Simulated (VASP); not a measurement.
# Ag (P2_1/m) in VASP: single point with PBEsol

Aim: the single point of Ag with PBEsol.

Program: VASP 6.6.1. These are calculated values, not measurements. Logs are shortened: lines on timing, memory, paths and dates and some standing lists are left out, and cuts for length are marked.

## 1. The cell of the first run

Symmetry: P2_1/m, No. 11, monoclinic system. Conventional cell: a = 2.867 Å, b = 4.691 Å, c = 2.867 Å, α = 90.00°, β = 120.00°, γ = 90.00°. Ag (site symmetry m) has 12 Ag at 2.67 to 3.06 Å within 3.5 Å.

## 2. Single point, PBEsol (atoms displaced along a vibrational mode)

File INCAR:

```
SYSTEM = Ag
PREC     = Accurate       ! precision mode
ENCUT    = 500            ! plane-wave cutoff, eV
EDIFF    = 1E-6           ! SCF threshold, eV
ISMEAR   = 0              ! smearing method
SIGMA    = 0.15           ! smearing width, eV
LREAL    = .FALSE.        ! projectors in reciprocal space
LASPH    = .TRUE.         ! aspherical terms in the spheres
NELM     = 120            ! most SCF steps
ALGO     = Normal         ! electronic algorithm
ISIF     = 2              ! what is computed and relaxed
LWAVE    = .FALSE.        ! write WAVECAR
LCHARG   = .TRUE.         ! write CHGCAR
GGA      = PS             ! functional
LELF     = .TRUE.         ! ELF
LVHAR    = .TRUE.       
NBANDS   = 30             ! bands
GGA_COMPAT= .FALSE.
```

File KPOINTS:

```
regular mesh
0
G
  20 14 12
  0 0 0
```

File POSCAR:

```
Ag
1.0
   -2.8670626684      0.0000000000      0.0000000000
    0.0000000000      0.0000000000     -4.6907149289
    0.0000000000     -4.9658982101      0.0000000000
Ag
4
Direct
    0.5493262173      0.7500000000      0.1951451715
    0.0493262173      0.7500000000      0.6951451715
   -0.0493262173      0.2500000000      0.3048548285
    0.4506737827      0.2500000000      0.8048548285
```

Potentials or basis: VASP PAW PBE potentials, release 64 (Ag).

The run is started by

```console
cat potpaw_PBE.64/Ag/POTCAR > POTCAR
mpirun -np 1 vasp_std > vasp.out
```

OUTCAR:

```text
SYSTEM = Ag
   PREC = Accurate
   ENCUT = 500
   EDIFF = 1E-6
   ISMEAR = 0
   LREAL = .FALSE.
   LASPH = .TRUE.
   NELM = 120
   ISIF = 2
   GGA = PS

 ion  position               nearest neighbor table
   1  0.549  0.750  0.195-   3 2.67   3 2.67   2 2.87   2 2.87   2 2.87   2 2.87   3 2.96   3 2.96
                             4 3.06   4 3.06
   2  0.049  0.750  0.695-   4 2.67   4 2.67   1 2.87   1 2.87   1 2.87   1 2.87   4 2.96   4 2.96
                             3 3.06   3 3.06
   3  0.951  0.250  0.305-   1 2.67   1 2.67   4 2.87   4 2.87   4 2.87   4 2.87   1 2.96   1 2.96
                             2 3.06   2 3.06
   4  0.451  0.250  0.805-   2 2.67   2 2.67   3 2.87   3 2.87   3 2.87   3 2.87   2 2.96   2 2.96
                             1 3.06   1 3.06

  LATTYP: Found a simple orthorhombic cell.
 ALAT       =     2.8670626684
 B/A-ratio  =     1.6360698985
 C/A-ratio  =     1.7320508076

  Lattice vectors:

 A1 = (  -2.8670626684,   0.0000000000,   0.0000000000)
 A2 = (   0.0000000000,   0.0000000000,  -4.6907149289)
 A3 = (   0.0000000000,  -4.9658982101,   0.0000000000)

Analysis of symmetry for initial positions (statically):
=====================================================================
 Subroutine PRICEL returns following result:

  LATTYP: Found a hexagonal cell.
 ALAT       =     2.8670626684
 C/A-ratio  =     1.6360698985

  Lattice vectors:

 A1 = (  -1.4335313342,  -2.4829491050,   0.0000000000)
 A2 = (  -1.4335313342,   2.4829491050,   0.0000000000)
 A3 = (   0.0000000000,   0.0000000000,  -4.6907149289)

   2 primitive cells build up your supercell.

 Routine SETGRP: Setting up the symmetry group for a
 simple orthorhombic supercell.

 Subroutine GETGRP returns: Found  4 space group operations
 (whereof  2 operations were pure point group operations)
 out of a pool of  8 trial point group operations.

The static configuration has the point symmetry S_2 .
 The point group associated with its full space group is C_2h.

Analysis of symmetry for dynamics (positions and initial velocities):
=====================================================================
 Subroutine PRICEL returns following result:

  LATTYP: Found a hexagonal cell.
 ALAT       =     2.8670626684
 C/A-ratio  =     1.6360698985

  Lattice vectors:

 A1 = (  -1.4335313342,  -2.4829491050,   0.0000000000)
 A2 = (  -1.4335313342,   2.4829491050,   0.0000000000)
 A3 = (   0.0000000000,   0.0000000000,  -4.6907149289)

   2 primitive cells build up your supercell.

 Routine SETGRP: Setting up the symmetry group for a
 simple orthorhombic supercell.

 Subroutine GETGRP returns: Found  4 space group operations
 (whereof  2 operations were pure point group operations)
 out of a pool of  8 trial point group operations.

The dynamic configuration has the point symmetry S_2 .
 The point group associated with its full space group is C_2h.

 Subroutine INISYM returns: Found  4 space group operations
 (whereof  2 operations are pure point group operations),
 and found     2 'primitive' translations

----------------------------------------------------------------------------------------

                                     Primitive cell

  volume of cell :      33.3921

  direct lattice vectors                    reciprocal lattice vectors
    -1.433531334 -2.482949105  0.000000000    -0.348789028 -0.201373439  0.000000000
    -1.433531334  2.482949105  0.000000000    -0.348789028  0.201373439  0.000000000
     0.000000000  0.000000000 -4.690714929     0.000000000  0.000000000 -0.213187119

  length of vectors
     2.867062668  2.867062668  4.690714929     0.402746878  0.402746878  0.213187119

  position of ions in fractional coordinates (direct lattice)
     0.744471389  0.354181046  0.750000000
     0.255528611  0.645818954  0.250000000

  ion indices of the primitive-cell ions
   primitive index   ion index
                 1           1
                 2           4

----------------------------------------------------------------------------------------

 KPOINTS: regular mesh

Automatic generation of k-mesh.
 Grid dimensions read from file:
 generate k-points for:   20   14   12

 Generating k-lattice:

  Cartesian coordinates                     Fractional coordinates (reciprocal lattice)
    -0.017439451  0.000000000  0.000000000     0.050000000  0.000000000  0.000000000
     0.000000000  0.000000000 -0.015227651     0.000000000  0.071428571  0.000000000
     0.000000000 -0.016781120  0.000000000     0.000000000  0.000000000  0.083333333

  Length of vectors
     0.017439451  0.015227651  0.016781120

  Shift w.r.t. Gamma in fractional coordinates (k-lattice)
     0.000000000  0.000000000  0.000000000

 Subroutine IBZKPT returns following result:
 ===========================================

 Found    976 irreducible k-points:

 Following reciprocal coordinates:
            Coordinates               Weight
  0.000000  0.000000  0.000000      1.000000
  0.050000  0.000000  0.000000      2.000000
  0.100000  0.000000  0.000000      2.000000
  0.150000  0.000000  0.000000      2.000000
  0.200000  0.000000  0.000000      2.000000
  0.250000  0.000000  0.000000      2.000000
[... 16 lines left out ...]
  0.000000  0.142857  0.000000      2.000000
  0.050000  0.142857  0.000000      4.000000
 [... further k-points ...]
   k-points           NKPTS =    976   k-points in BZ     NKDIM =    976   number of bands    NBANDS=     30
   number of dos      NEDOS =    301   number of ions     NIONS =      4
   total plane-waves  NPLWV =  31104
   dimension x,y,z NGX =    24 NGY =   36 NGZ =   36
   dimension x,y,z NGXF=    48 NGYF=   72 NGZF=   72
   ions per type =               4
   NGX,Y,Z   is equivalent  to a cutoff of  13.92, 12.76, 12.05 a.u.
   NGXF,Y,Z  is equivalent  to a cutoff of  27.83, 25.52, 24.10 a.u.
 SYSTEM =  Ag
   PREC   = accura    normal or accurate (medium, high low for compatibility)
   ISTART =      0    job   : 0-new  1-cont  2-samecut
   ICHARG =      2    charge: 1-file 2-atom 10-const
   ISPIN  =      1    spin polarized calculation?
   LNONCOLLINEAR =      F non collinear calculations
   LSORBIT =      F    spin-orbit coupling
   LASPH  =      T    aspherical Exc in radial PAW
   ENCUT  =  500.0 eV  36.75 Ry    6.06 a.u.   5.23  8.55  9.05*2*pi/ulx,y,z
   NELM   =    120;   NELMIN=  2; NELMDL= -5     # of ELM steps
   EDIFF  = 0.1E-05   stopping-criterion for ELM
   LREAL  =      F    real-space projection
   EDIFFG = 0.1E-04   stopping-criterion for IOM
   NSW    =      0    number of steps for IOM
   IBRION =     -1    ionic relax: 0-MD 1-quasi-New 2-CG
   NFREE  =      0    steps in history (QN), initial steepest desc. (CG)
   ISIF   =      2    stress and relaxation
   ISYM   =      2    0-nonsym 1-usesym 2-fastsym
   POTIM  = 0.5000    time-step for ionic-motion
   TEBEG  =    0.0;   TEEND  =   0.0 temperature during run
   PSTRESS=    0.0 pullay stress
   NELECT =      44.0000    total number of electrons
   NUPDOWN=      -1.0000    fix difference up-down
   EMIN   =  10.00;   EMAX   =-10.00  energy-range for DOS
   EFERMI =   0.00;   METHOD = LEGACY
   ISMEAR =     0;   SIGMA  =   0.15  broadening in eV -4-tet -1-fermi 0-gaus
   EFERMI_NEDOS =   21; number of points for ismear=-14 and -15
   IALGO  =     38    algorithm
   IMIX   =      4    mixing-type and parameters
     AMIX     =   0.40;   BMIX     =  1.00
     AMIX_MAG =   1.60;   BMIX_MAG =  1.00
  volume/ion in A,a.u.               =      16.70       112.67
  Fermi-wavevector in a.u.,A,eV,Ry     =   1.424517  2.691947 27.609614  2.029249
  Thomas-Fermi vector in A             =   2.545000
   LORBIT       =      0    0 simple, 1 ext, 2 COOP (PROOUT), +10 PAW based schemes
   GGA     = PS    functional components
   LHFCALC =     F    Hartree Fock is set to
   AEXX    =    0.0000 exact exchange contribution
   IVDW    =     0    specifies the selected vdW correction
   LEPSILON=     F    determine dielectric tensor
   LRPA    =     F    only Hartree local field effects (RPA)
 non-spin polarized calculation
 Gauss-broadening in eV      SIGMA  =   0.15
  energy-cutoff  :      500.00
  volume of cell :       66.78
 maximum number of plane-waves:      1720
 NGX is ok and might be reduce to    24

 number of electron      44.0000024 magnetization

 Free energy of the ion-electron system (eV)
  ---------------------------------------------------
  ext. energy  EPLUGINS =         0.00000000
  ---------------------------------------------------
  free energy    TOTEN  =       -13.01982961 eV

  energy without entropy =      -13.00768995  energy(sigma->0) =      -13.01375978

 E-fermi :   8.5249     XC(G=0): -12.5301

 val. band max:        8.5235257316   @ k =   0.0500  -0.4286  -0.2500
 cond. band min:       8.5279974283   @ k =   0.0000   0.3571   0.0833
 fundamental gap:      0.0044716966
 Fermi energy:         8.5248715468

 k-point     1 :       0.0000    0.0000    0.0000
  band No.  band energies     occupation
      1       0.5455      2.00000
      2       2.0426      2.00000
      3       2.1101      2.00000
      4       2.1643      2.00000
      5       2.2107      2.00000
      6       3.3026      2.00000
[... 22 lines left out ...]
     29      19.6959      0.00000
     30      19.9506      0.00000

 k-point     2 :       0.0500    0.0000    0.0000
  band No.  band energies     occupation
      1       0.5993      2.00000
      2       2.0780      2.00000
      3       2.1469      2.00000
      4       2.2020      2.00000
      5       2.2233      2.00000
      6       3.3044      2.00000
[... 22 lines left out ...]
     29      19.3378      0.00000
     30      19.9653      0.00000

 k-point     3 :       0.1000    0.0000    0.0000
  band No.  band energies     occupation
      1       0.7584      2.00000
      2       2.1792      2.00000
      3       2.2545      2.00000
      4       2.2600      2.00000
      5       2.3092      2.00000
      6       3.3031      2.00000
[... 22 lines left out ...]
     29      19.1550      0.00000
     30      20.0080      0.00000

 k-point     4 :       0.1500    0.0000    0.0000
  band No.  band energies     occupation
      1       1.0147      2.00000
      2       2.3165      2.00000
      3       2.3312      2.00000
      4       2.4231      2.00000
      5       2.4684      2.00000
      6       3.2818      2.00000
[... 22 lines left out ...]
     29      19.1677      0.00000
     30      20.0739      0.00000

 k-point     5 :       0.2000    0.0000    0.0000
  band No.  band energies     occupation
      1       1.3535      2.00000
      2       2.3854      2.00000
      3       2.5095      2.00000
      4       2.6286      2.00000
      5       2.6573      2.00000
      6       3.2285      2.00000
[... 22 lines left out ...]
     29      19.2211      0.00000
     30      20.1508      0.00000
[... 526 lines left out ...]
     29      15.9761      0.00000
     30      17.1786      0.00000

 k-point    22 :       0.5000    0.0714    0.0000
  band No.  band energies     occupation
      1       2.6721      2.00000
      2       2.6721      2.00000
      3       2.8349      2.00000
      4       2.8349      2.00000
      5       3.1003      2.00000
      6       3.1003      2.00000
[... 22 lines left out ...]
     29      16.2888      0.00000
     30      16.2888      0.00000

 k-point    23 :       0.0000    0.1429    0.0000
  band No.  band energies     occupation
      1       0.7090      2.00000
      2       1.9896      2.00000
      3       2.0621      2.00000
      4       2.1381      2.00000
      5       2.5178      2.00000
      6       3.2840      2.00000
[... 22 lines left out ...]
     29      19.9631      0.00000
     30      20.5023      0.00000

 k-point    24 :       0.0500    0.1429    0.0000
  band No.  band energies     occupation
      1       0.7618      2.00000
      2       2.0185      2.00000
      3       2.0985      2.00000
      4       2.1747      2.00000
      5       2.5414      2.00000
      6       3.2860      2.00000
[... 22 lines left out ...]
     29      20.0384      0.00000
     30      20.5250      0.00000

 [... further k-points ...]

------------------------ aborting loop because EDIFF is reached ----------------------------------------

  FORCE on cell =-STRESS in cart. coord.  units (eV):
  Direction    XX          YY          ZZ          XY          YZ          ZX
  --------------------------------------------------------------------------------------
  -------------------------------------------------------------------------------------
  Total        0.5648147     -0.9767971      2.2163979      0.6017300      0.0000000      0.0000000
  in kB       13.5501021    -23.4337032     53.1721558     14.4357121      0.0000000      0.0000000
  external PRESSURE =      14.4295182 kB  Pullay stress =       0.0000000 kB

 VOLUME and BASIS-vectors are now :
 -----------------------------------------------------------------------------
  energy-cutoff  :      500.00
  volume of cell :       66.78
      direct lattice vectors                 reciprocal lattice vectors
    -2.867062668  0.000000000  0.000000000    -0.348789028  0.000000000  0.000000000
     0.000000000  0.000000000 -4.690714929     0.000000000  0.000000000 -0.213187119
     0.000000000 -4.965898210  0.000000000     0.000000000 -0.201373439  0.000000000

 POSITION                                       TOTAL-FORCE (eV/Angst)
 -----------------------------------------------------------------------------------
     -1.57495     -0.96907     -3.51804         0.490809      0.273082     -0.000000
     -0.14142     -3.45202     -3.51804         0.490809      0.273082     -0.000000
     -2.72564     -1.51388     -1.17268        -0.490809     -0.273082      0.000000
     -1.29211     -3.99683     -1.17268        -0.490809     -0.273082      0.000000
 -----------------------------------------------------------------------------------
    total drift:                               -0.000000     -0.000000      0.000000

  FREE ENERGIE OF THE ION-ELECTRON SYSTEM (eV)
  ---------------------------------------------------
  free  energy   TOTEN  =       -13.0198296066 eV

  energy  without entropy=      -13.0076899522  energy(sigma->0) =      -13.01375978
```

Run time: 7.7 min. Hardware: 1 thread of Intel Xeon 6975P-C (Granite Rapids), shared host; peak memory 1.2 GiB.

Results:

| Quantity | Value |
| --- | --- |
| Free energy | -13.0198 eV |
| Pressure | 1.4 GPa |
| Largest force | 0.562 eV/Å |
| Band gap on the k mesh | zero (bands 22 and 23 overlap by 5.20 eV) |

Forces on the atoms (eV/Å):
```
Ag   0.491  0.273  0.000
Ag   0.491  0.273  0.000
Ag  -0.491 -0.273  0.000
Ag  -0.491 -0.273  0.000
```

Caveat: the cell differs from its parent crystal (atoms displaced along a vibrational mode); the stress differs along the axes, from -2 to 5 GPa; the PAW data sets were made with another functional, which shifts forces and pressure a little.
